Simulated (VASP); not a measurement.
# NbC2 (P-1) in VASP: single point with PBE

Aim: the single point of NbC2 with PBE.

All numbers are computed with VASP 6.6.1; they aren't measurements. Logs are shortened: lines on timing, memory, paths and dates and some standing lists are left out, and cuts for length are marked.

## Step 1: The cell of the first run

The typed cell holds 12 atoms: a = 3.230 Å, b = 4.122 Å, c = 10.525 Å, α = 79.28°, β = 88.39°, γ = 68.57°.

## Step 2: Single point, PBE

The input, INCAR:

```
SYSTEM = NbC2
  PREC = Accurate
  ENCUT = 520
  EDIFF = 1E-7
  ISMEAR = 0
  SIGMA = 0.1
  LREAL = .FALSE.
  LASPH = .TRUE.
  NELM = 80
  ALGO = Normal
  ISIF = 2
  LWAVE = .FALSE.
  LCHARG = .FALSE.
  GGA = PE
  NBANDS = 54
```

The input, KPOINTS:

```
regular mesh
0
G
  6 4 2
  0 0 0
```

The input, POSCAR:

```
NbC2
1.0
    3.2295998130      0.0000000000      0.0000000000
    1.5062913857      3.8373343978      0.0000000000
    0.2965866107      1.9859984145     10.3315422635
Nb C
4 8
Direct
    0.7762547011      0.4189159868      0.1457729631
    0.5282135466      0.0875233530      0.6340319299
    0.4717864534      0.9124766470      0.3659680701
    0.2237452989      0.5810840132      0.8542270369
    0.7958474659      0.3139197797      0.3654942945
    0.5301588260      0.9951404489      0.8284933019
    0.4217926429      0.1421689619      0.0387675260
    0.0515365692      0.6518267921      0.5119803171
    0.9484634308      0.3481732079      0.4880196829
    0.5782073571      0.8578310381      0.9612324740
    0.4698411740      0.0048595511      0.1715066981
    0.2041525341      0.6860802203      0.6345057055
```

Potentials or basis: VASP PAW PBE potentials, release 64 (Nb_sv, C).

On the command line:

```
> cat potpaw_PBE.64/Nb_sv/POTCAR potpaw_PBE.64/C/POTCAR > POTCAR
> mpirun -np 1 vasp_std > vasp.out
```

OUTCAR:

```text
SYSTEM = NbC2
   PREC = Accurate
   ENCUT = 520
   EDIFF = 1E-7
   ISMEAR = 0
   LREAL = .FALSE.
   LASPH = .TRUE.
   NELM = 80
   ISIF = 2
   GGA = PE

 ion  position               nearest neighbor table
   1  0.776  0.419  0.146-  11 2.24  11 2.25   5 2.27  11 2.32  10 2.32   7 2.32   7 2.35
   2  0.528  0.088  0.634-   6 2.01  12 2.20  12 2.26   9 2.26  12 2.30   9 2.39   8 2.41   8 2.50

   3  0.472  0.912  0.366-  11 2.01   5 2.20   5 2.26   8 2.26   5 2.30   8 2.39   9 2.41   9 2.50

   4  0.224  0.581  0.854-   6 2.24   6 2.25  12 2.27   6 2.32   7 2.32  10 2.32  10 2.35
   5  0.796  0.314  0.365-   9 1.44   3 2.20   3 2.26   1 2.27   3 2.30
   6  0.530  0.995  0.828-  10 1.40   2 2.01   4 2.24   4 2.25   4 2.32
   7  0.422  0.142  0.039-  11 1.40  10 1.48   4 2.32   1 2.32   1 2.35
   8  0.052  0.652  0.512-  12 1.44   9 1.47   3 2.26   3 2.39   2 2.41   2 2.50
   9  0.948  0.348  0.488-   5 1.44   8 1.47   2 2.26   2 2.39   3 2.41   3 2.50
  10  0.578  0.858  0.961-   6 1.40   7 1.48   1 2.32   4 2.32   4 2.35
  11  0.470  0.005  0.172-   7 1.40   3 2.01   1 2.24   1 2.25   1 2.32
  12  0.204  0.686  0.635-   8 1.44   2 2.20   2 2.26   4 2.27   2 2.30

  LATTYP: Found a triclinic cell.
 ALAT       =     4.1223839000
 B/A-ratio  =     3.4312204168
 C/A-ratio  =     0.7834301441
 COS(alpha) =     0.0056253553
 COS(beta)  =     0.3653932827
 COS(gamma) =     0.6378126629

  Lattice vectors:

 A1 = (   1.5062913857,   3.8373343978,   0.0000000000)
 A2 = (   0.0795695691,   9.6606672101,  10.3315422635)
 A3 = (   3.2295998130,   0.0000000000,   0.0000000000)

Analysis of symmetry for initial positions (statically):
=====================================================================
 Subroutine PRICEL returns:
 Original cell was already a primitive cell.

 Routine SETGRP: Setting up the symmetry group for a
 triclinic supercell.

 Subroutine GETGRP returns: Found  2 space group operations
 (whereof  2 operations were pure point group operations)
 out of a pool of  2 trial point group operations.

The static configuration has the point symmetry S_2 .

Analysis of symmetry for dynamics (positions and initial velocities):
=====================================================================
 Subroutine PRICEL returns:
 Original cell was already a primitive cell.

 Routine SETGRP: Setting up the symmetry group for a
 triclinic supercell.

 Subroutine GETGRP returns: Found  2 space group operations
 (whereof  2 operations were pure point group operations)
 out of a pool of  2 trial point group operations.

The dynamic configuration has the point symmetry S_2 .

 Subroutine INISYM returns: Found  2 space group operations
 (whereof  2 operations are pure point group operations),
 and found     1 'primitive' translations

----------------------------------------------------------------------------------------

                                     Primitive cell

  volume of cell :     128.0394

  direct lattice vectors                    reciprocal lattice vectors
     3.229599813  0.000000000  0.000000000     0.309635886 -0.121543191  0.014475160
     1.506291386  3.837334398  0.000000000     0.000000000  0.260597565 -0.050093813
     0.296586611  1.985998415 10.331542263     0.000000000  0.000000000  0.096790970

  length of vectors
     3.229599813  4.122383900 10.524871442     0.332951437  0.265368576  0.096790970

  position of ions in fractional coordinates (direct lattice)
     0.776254701  0.418915987  0.145772963
     0.528213547  0.087523353  0.634031930
     0.471786453  0.912476647  0.365968070
     0.223745299  0.581084013  0.854227037
     0.795847466  0.313919780  0.365494295
     0.530158826  0.995140449  0.828493302
     0.421792643  0.142168962  0.038767526
     0.051536569  0.651826792  0.511980317
     0.948463431  0.348173208  0.488019683
     0.578207357  0.857831038  0.961232474
     0.469841174  0.004859551  0.171506698
     0.204152534  0.686080220  0.634505705

  ion indices of the primitive-cell ions
   primitive index   ion index
                 1           1
                 2           2
                 3           3
                 4           4
                 5           5
                 6           6
                 7           7
                 8           8
                 9           9
                10          10
                11          11
                12          12

----------------------------------------------------------------------------------------

 KPOINTS: regular mesh

Automatic generation of k-mesh.
 Grid dimensions read from file:
 generate k-points for:    6    4    2

 Generating k-lattice:

  Cartesian coordinates                     Fractional coordinates (reciprocal lattice)
     0.051605981 -0.020257199  0.002412527     0.166666667  0.000000000  0.000000000
     0.000000000  0.065149391 -0.012523453     0.000000000  0.250000000  0.000000000
     0.000000000  0.000000000  0.048395485     0.000000000  0.000000000  0.500000000

  Length of vectors
     0.055491906  0.066342144  0.048395485

  Shift w.r.t. Gamma in fractional coordinates (k-lattice)
     0.000000000  0.000000000  0.000000000

 Subroutine IBZKPT returns following result:
 ===========================================

 Found     28 irreducible k-points:

 Following reciprocal coordinates:
            Coordinates               Weight
  0.000000  0.000000  0.000000      1.000000
  0.166667 -0.000000  0.000000      2.000000
  0.333333  0.000000  0.000000      2.000000
  0.500000  0.000000 -0.000000      1.000000
  0.000000  0.250000  0.000000      2.000000
  0.166667  0.250000 -0.000000      2.000000
[... 16 lines left out ...]
 -0.333333  0.250000  0.500000      2.000000
 -0.166667  0.250000  0.500000      2.000000
 [... further k-points ...]
   k-points           NKPTS =     28   k-points in BZ     NKDIM =     28   number of bands    NBANDS=     54
   number of dos      NEDOS =    301   number of ions     NIONS =     12
   total plane-waves  NPLWV =  61440
   dimension x,y,z NGX =    24 NGY =   32 NGZ =   80
   dimension x,y,z NGXF=    48 NGYF=   64 NGZF=  160
   ions per type =               4   8
   NGX,Y,Z   is equivalent  to a cutoff of  12.35, 12.90, 12.64 a.u.
   NGXF,Y,Z  is equivalent  to a cutoff of  24.71, 25.81, 25.27 a.u.
 SYSTEM =  NbC2
   PREC   = accura    normal or accurate (medium, high low for compatibility)
   ISTART =      0    job   : 0-new  1-cont  2-samecut
   ICHARG =      2    charge: 1-file 2-atom 10-const
   ISPIN  =      1    spin polarized calculation?
   LNONCOLLINEAR =      F non collinear calculations
   LSORBIT =      F    spin-orbit coupling
   LASPH  =      T    aspherical Exc in radial PAW
   ENCUT  =  520.0 eV  38.22 Ry    6.18 a.u.   6.00  7.66 19.57*2*pi/ulx,y,z
   NELM   =     80;   NELMIN=  2; NELMDL= -5     # of ELM steps
   EDIFF  = 0.1E-06   stopping-criterion for ELM
   LREAL  =      F    real-space projection
   EDIFFG = 0.1E-05   stopping-criterion for IOM
   NSW    =      0    number of steps for IOM
   IBRION =     -1    ionic relax: 0-MD 1-quasi-New 2-CG
   NFREE  =      0    steps in history (QN), initial steepest desc. (CG)
   ISIF   =      2    stress and relaxation
   ISYM   =      2    0-nonsym 1-usesym 2-fastsym
   POTIM  = 0.5000    time-step for ionic-motion
   TEBEG  =    0.0;   TEEND  =   0.0 temperature during run
   PSTRESS=    0.0 pullay stress
   NELECT =      84.0000    total number of electrons
   NUPDOWN=      -1.0000    fix difference up-down
   EMIN   =  10.00;   EMAX   =-10.00  energy-range for DOS
   EFERMI =   0.00;   METHOD = LEGACY
   ISMEAR =     0;   SIGMA  =   0.10  broadening in eV -4-tet -1-fermi 0-gaus
   EFERMI_NEDOS =   21; number of points for ismear=-14 and -15
   IALGO  =     38    algorithm
   IMIX   =      4    mixing-type and parameters
     AMIX     =   0.40;   BMIX     =  1.00
     AMIX_MAG =   1.60;   BMIX_MAG =  1.00
  volume/ion in A,a.u.               =      10.67        72.00
  Fermi-wavevector in a.u.,A,eV,Ry     =   1.422504  2.688142 27.531619  2.023517
  Thomas-Fermi vector in A             =   2.543201
   LORBIT       =      0    0 simple, 1 ext, 2 COOP (PROOUT), +10 PAW based schemes
   GGA     = PE    functional components
   LHFCALC =     F    Hartree Fock is set to
   AEXX    =    0.0000 exact exchange contribution
   IVDW    =     0    specifies the selected vdW correction
   LEPSILON=     F    determine dielectric tensor
   LRPA    =     F    only Hartree local field effects (RPA)
 non-spin polarized calculation
 Gauss-broadening in eV      SIGMA  =   0.10
  energy-cutoff  :      520.00
  volume of cell :      128.04
 maximum number of plane-waves:      3480
   NGX = 13   NGY = 15   NGZ = 39

 number of electron      84.0000000 magnetization

 Free energy of the ion-electron system (eV)
  ---------------------------------------------------
  ext. energy  EPLUGINS =         0.00000000
  ---------------------------------------------------
  free energy    TOTEN  =      -111.48109128 eV

  energy without entropy =     -111.46161793  energy(sigma->0) =     -111.47135461

 E-fermi :   9.9824     XC(G=0): -12.2377

 val. band max:        9.9785000661   @ k =   0.0000   0.5000   0.0000
 cond. band min:      10.0220164814   @ k =   0.0000   0.2500   0.0000
 fundamental gap:      0.0435164154
 Fermi energy:         9.9823584172

 k-point     1 :       0.0000    0.0000    0.0000
  band No.  band energies     occupation
      1     -45.5719      2.00000
      2     -45.5515      2.00000
      3     -45.5233      2.00000
      4     -45.5043      2.00000
      5     -21.9634      2.00000
      6     -21.8600      2.00000
[... 46 lines left out ...]
     53      13.5906      0.00000
     54      14.0420      0.00000
[... 1309 lines left out ...]
     53      13.4314      0.00000
     54      13.9162      0.00000

 [... further k-points ...]

------------------------ aborting loop because EDIFF is reached ----------------------------------------

  FORCE on cell =-STRESS in cart. coord.  units (eV):
  Direction    XX          YY          ZZ          XY          YZ          ZX
  --------------------------------------------------------------------------------------
  -------------------------------------------------------------------------------------
  Total        0.0528511     -0.8770204      0.2968359     -0.4454871      0.1546677      0.1549136
  in kB        0.6613340    -10.9742987      3.7143558     -5.5744522      1.9353817      1.9384592
  external PRESSURE =      -2.1995363 kB  Pullay stress =       0.0000000 kB

 VOLUME and BASIS-vectors are now :
 -----------------------------------------------------------------------------
  energy-cutoff  :      520.00
  volume of cell :      128.04
      direct lattice vectors                 reciprocal lattice vectors
     3.229599813  0.000000000  0.000000000     0.309635886 -0.121543191  0.014475160
     1.506291386  3.837334398  0.000000000     0.000000000  0.260597565 -0.050093813
     0.296586611  1.985998415 10.331542263     0.000000000  0.000000000  0.096790970

 POSITION                                       TOTAL-FORCE (eV/Angst)
 -----------------------------------------------------------------------------------
      3.18124      1.89703      1.50606         0.027453     -0.087041      0.090560
      2.02580      1.59504      6.55053         0.000966     -0.043748     -0.023058
      3.00668      4.22829      3.78101        -0.000966      0.043748      0.023058
      1.85124      3.92631      8.82548        -0.027453      0.087041     -0.090560
      3.15152      1.93049      3.77612         0.027560     -0.073057     -0.085663
      3.45689      5.46407      8.55961         0.045860     -0.063469     -0.128357
      1.58787      0.62254      0.40053        -0.082058      0.031415     -0.038236
      1.30013      3.51807      5.28955         0.035610      0.028287     -0.016418
      3.73235      2.30526      5.04200        -0.035610     -0.028287      0.016418
      3.44461      5.20079      9.93101         0.082058     -0.031415      0.038236
      1.57559      0.35926      1.77193        -0.045860      0.063469      0.128357
      1.88095      3.89285      6.55542        -0.027560      0.073057      0.085663
 -----------------------------------------------------------------------------------
    total drift:                                0.000000      0.000000      0.000000

  FREE ENERGIE OF THE ION-ELECTRON SYSTEM (eV)
  ---------------------------------------------------
  free  energy   TOTEN  =      -111.4810912844 eV

  energy  without entropy=     -111.4616179338  energy(sigma->0) =     -111.47135461
```

It took 2.2 min on 1 thread of Intel Xeon 6975P-C (Granite Rapids), shared host; peak memory 0.31 GiB.

What came out:

```yaml
Free_energy: -111.4811 eV
Pressure: -0.2 GPa
Largest_force: 0.150 eV/Å
Band_gap_on_the_k_mesh: zero (bands 42 and 43 overlap by 1.14 eV)
```

Forces in eV/Å, atoms in the order of the input:
```
Nb   0.027 -0.087  0.091
Nb   0.001 -0.044 -0.023
Nb  -0.001  0.044  0.023
Nb  -0.027  0.087 -0.091
C    0.028 -0.073 -0.086
C    0.046 -0.063 -0.128
C   -0.082  0.031 -0.038
C    0.036  0.028 -0.016
C   -0.036 -0.028  0.016
C    0.082 -0.031  0.038
C   -0.046  0.063  0.128
C   -0.028  0.073  0.086
```

Caveat: the k points lie up to 0.42 Å⁻¹ apart, too coarse for converged energies and pressures of a metal.

The gap in the log of VASP goes by the Fermi energy; the results here count the filled bands.